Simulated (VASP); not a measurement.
A run of VASP 6.6.1:

File INCAR:

```
  PREC = Accurate
  ENCUT = 520
  EDIFF = 1E-7
  ISMEAR = -1
  SIGMA = 0.02
  LREAL = False
  LASPH = True
  NELM = 100
  ALGO = Normal
  ISIF = 2
  LWAVE = False
  LCHARG = True
  LDIPOL = True
  IDIPOL = 3
  DIPOL = 0.5 0.5 0.304
  GGA = PE
  LELF = True
  LVHAR = True
  LVACPOTAV = True
  NBANDS = 18
```

The input KPOINTS:

```
regular mesh
0
Gamma
  12 12 1
```

The input POSCAR:

```
PdSO
1.0
    3.8977659177      0.0000000000      0.0000000000
   -1.9488829588      3.3755643027      0.0000000000
    0.0000000000      0.0000000000     29.5638845584
Pd O S
1 1 1
Direct
    0.3333333333      0.6666666667      0.3015638056
    0.6666666667      0.3333333333      0.3332899206
    0.6666666667      0.3333333333      0.2784227394
```

Potentials or basis: VASP PAW PBE potentials, release 64 (Pd, O, S).

Command:

```sh
$ cat potpaw_PBE.64/Pd/POTCAR potpaw_PBE.64/O/POTCAR potpaw_PBE.64/S/POTCAR > POTCAR
$ mpirun -np 1 vasp_std > vasp.out
```

Hardware: 1 thread of Intel(R) Xeon(R) 6975P-C (Granite Rapids) (shared host).

Q: How long does it take, and how much memory?

A: Wall time 2.3 min on 1 thread of Intel(R) Xeon(R) 6975P-C (Granite Rapids) (shared host), peak memory 0.55 GiB. Counts: scf iterations 27, k points 19.
